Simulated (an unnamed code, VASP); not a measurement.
## Two plane-wave programs on Mn2RuSe4

The input INCAR:

```
PREC = Accurate
ENCUT = 600
EDIFF = 1E-6
ISMEAR = 0
SIGMA = 0.15
LREAL = F
LASPH = T
NELM = 150
ALGO = Normal
ISIF = 3
LWAVE = F
LCHARG = F
ISPIN = 2
MAGMOM = 4 4 1 0 0 0 0
LORBIT = 11
LMAXMIX = 4
GGA = PE
IBRION = 2
NSW = 36
EDIFFG = -0.08
```

The input KPOINTS:

```
Automatic mesh
0
Gamma
  3 3 2
```

POSCAR

```
Mn2RuSe4
1.0
    4.6336375700      0.0000000000      0.0000000000
    0.0000000000      4.6336375700      0.0000000000
    0.0000000000      0.0000000000      7.2140234400
Mn Ru Se
2 1 4
Direct
    0.0000000000      0.0000000000      0.8238815100
    0.0000000000      0.0000000000      0.1761184900
    0.0000000000      0.0000000000      0.5000000000
    0.0000000000      0.5000000000      0.5000000000
    0.5000000000      0.0000000000      0.5000000000
    0.5000000000      0.5000000000      0.8576420900
    0.5000000000      0.5000000000      0.1423579100
```

Input for the unnamed code:

```yaml
crystal:
  lattice:
    - [4.63363757, 0.0, 0.0]
    - [0.0, 4.63363757, 0.0]
    - [0.0, 0.0, 7.21402344]
  atoms:
    - { symbol: Mn, position: [0.0, 0.0, 0.82388151], spin: 4.0 }
    - { symbol: Mn, position: [0.0, 0.0, 0.17611849], spin: 4.0 }
    - { symbol: Ru, position: [0.0, 0.0, 0.5], spin: 1.0 }
    - { symbol: Se, position: [0.0, 0.5, 0.5] }
    - { symbol: Se, position: [0.5, 0.0, 0.5] }
    - { symbol: Se, position: [0.5, 0.5, 0.85764209] }
    - { symbol: Se, position: [0.5, 0.5, 0.14235791] }
basis:
  ecutwfc: 420
kpoints:
  mp_grid: { grid: [3, 3, 2] }
hamiltonian:
  xc: pbe
scf:
  occupations: { method: gaussian, width: 0.15 }
  lower_state_search: "off"
output:
  forces: true
  stress: true
  eigenvalues: true
  populations: true
magnetization:
  spin_polarized: true
relax:
  adjacent_minimum: "off"
  f_tol: 0.08
  max_steps: 16
  cell: { stress_tol: 0.8 }
```

Alike in both runs: task relaxation of cell and atoms; functional PBE; k mesh 3 × 3 × 2; occupations gaussian, width 0.15 eV; collinear spin.

```csv
,VASP,unnamed code
version,VASP 6.6.1,unnamed code
potentials or method,"VASP PAW PBE potentials, release 64 (Mn_pv, Ru_pv, Se)","scalar-relativistic, plane waves, PAW"
plane-wave cutoff (eV),600,420
valence electrons in the cell,64,110
```

VASP gave:

| Quantity | Value |
| --- | --- |
| gap on the k mesh at the Fermi level, each at its own relaxed structure (eV) | none |
| net moment per atom (μB) | 1.39 |
| size of the moment on the site where the two differ most (μB) | 0.01 |
| relaxed volume (Å³/atom) | 25.38 |
| relaxed length of the cell vector where the two differ most in proportion (Å) | 8.452 |

Problem. Estimate the unnamed code's values.

Solution. gap on the k mesh at the Fermi level, each at its own relaxed structure (eV): none; net moment per atom (μB): 1.27; size of the moment on the site where the two differ most (μB): 0.15; relaxed volume (Å³/atom): 25.37; relaxed length of the cell vector where the two differ most in proportion (Å): 8.445.

The net moments are unlike, so the other rows may belong to different states. Site moments also hang on the region over which each program counts them. A gap of «none» marks a metal or a gap that the smearing closes. VASP's potentials hold 64 valence electrons a cell and the unnamed code's 110, so a difference there can come from the potentials and not from the codes.

The k mesh is coarse, so the values compare programs but aren't converged.

Cost of the runs:

|  | unnamed code | VASP |
| --- | --- | --- |
| wall time | 207 s | not given |
| run on | 1 thread | 1 core |
| processor | Intel Xeon at 2.5 GHz (Skylake/Cascade Lake) | Intel Xeon 8259CL |
| launch command | `dft run input.yaml --threads 1 --pin off --max-ram 2560MiB --backend cpu --events-out ev --progress --plain --runs-dir out` | `mpirun -np 1 vasp_std > vasp.out` |

Each run was timed once on a host shared with other jobs, which can slow it. The unnamed code's time covers its whole relaxation, of 8 steps. The unnamed code was a development build. These times show the scale of the cost.
